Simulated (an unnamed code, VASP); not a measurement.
Two plane-wave programs on Ir

Contents of INCAR:

```
ALGO = Normal
EDIFF = 1E-7
ENCUT = 520
ISIF = 2
ISMEAR = -1
ISPIN = 2
LASPH = True
LCHARG = False
LMAXMIX = 4
LORBIT = 11
LREAL = False
LWAVE = False
MAGMOM = 1
NBANDS = 14
NELM = 150
PREC = Accurate
SIGMA = 0.05
```

KPOINTS

```
k-points
0
Gamma
  23 23 23
```

The input POSCAR:

```
Ir
1.0
    0.0000000000      1.8800698434      1.8800698434
    1.8800698434      0.0000000000      1.8800698434
    1.8800698434      1.8800698434      0.0000000000
Ir
1
Direct
    0.0000000000      0.0000000000      0.0000000000
```

Input for the unnamed code:

```yaml
crystal:
  lattice:
    - [0.0, 1.8800698434, 1.8800698434]
    - [1.8800698434, 0.0, 1.8800698434]
    - [1.8800698434, 1.8800698434, 0.0]
  atoms:
    - { symbol: Ir, position: [0.0, 0.0, 0.0], spin: 1.0 }
hamiltonian:
  xc: lda
  pseudopotentials:
    kind: paw
    paw:
      Ir: "pseudopotentials/Ir.paw"
basis:
  ecutwfc: 420
  fft_grid_basis: typed
kpoints:
  mp_grid: { grid: [23, 23, 23], shift: [0, 0, 0] }
magnetization:
  spin_polarized: true
scf:
  occupations: { method: fermi_dirac, width: 0.05 }
output:
  stress: true
```

Alike in both runs: task single point; functional LDA; k mesh 23 × 23 × 23; occupations fermi-dirac, width 0.05 eV; collinear spin.

|  | VASP | unnamed code |
| --- | --- | --- |
| version | VASP 6.6.1 | unnamed code |
| potentials or method | VASP PAW LDA potentials, release 64 (Ir), cutoff 520 eV | plane waves (420 eV) with PAW, scalar-relativistic |
| valence electrons in the cell | 9 | 17 |

The unnamed code gave:

- pressure (GPa): 18.1
- net moment per atom (μB): 0.00

Q: Which values does VASP return?

A: Pressure (GPa): 21.2; net moment per atom (μB): 0.00.

LDA's correlation is that of Perdew and Zunger in VASP and of Perdew and Wang (1992) in the unnamed code. VASP's potentials hold 9 valence electrons a cell and the unnamed code's 17, so a difference there can come from the potentials and not from the codes. The unnamed code's warnings: seeded moment not kept.

Spin-orbit coupling is off throughout.
